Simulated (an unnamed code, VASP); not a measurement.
**Two plane-wave programs on Al2O3**

```
CELL_PARAMETERS angstrom
1.45391 0.83942 6.14502
-1.45391 0.83942 6.14502
0.00000 -1.67883 6.14502
ATOMIC_POSITIONS crystal
Al 0.80706 0.80706 0.80706
Al 0.30674 0.30674 0.30674
O 0.97183 0.97183 0.97183
O 0.41788 0.41788 0.41788
O 0.19349 0.19349 0.19349
```

Alike in both runs: task single point; functional PBEsol; k mesh 12 × 12 × 12; occupations gaussian, width 0.05 eV; no spin polarisation.

|  | VASP | unnamed code |
| --- | --- | --- |
| version | VASP 6.6.1 | unnamed code |
| potentials or method | VASP PAW PBE potentials, release 64 (Al, O), cutoff 600 eV | scalar-relativistic, plane waves, PAW |
| valence electrons in the cell | 24 | 24 |

The unnamed code gave:

| Quantity | Value |
| --- | --- |
| gap on the k mesh at the Fermi level (eV) | 4.42 |
| least direct gap on the mesh (eV) | 4.42 |
| pressure (GPa) | 7.2 |
| traceless stress, the component that is largest in VASP (GPa) | -25.30 |
| rms of the force components (eV/Å) | 0.121 |

**Question.** Estimate VASP's values.

**Answer.** gap on the k mesh at the Fermi level (eV): 4.44; least direct gap on the mesh (eV): 4.44; pressure (GPa): 7.3; traceless stress, the component that is largest in VASP (GPa): -25.79; rms of the force components (eV/Å): 0.121.

VASP's potentials were made for PBE, not for PBEsol. Atom by atom the forces differ by 0.001 eV/Å (rms over components).
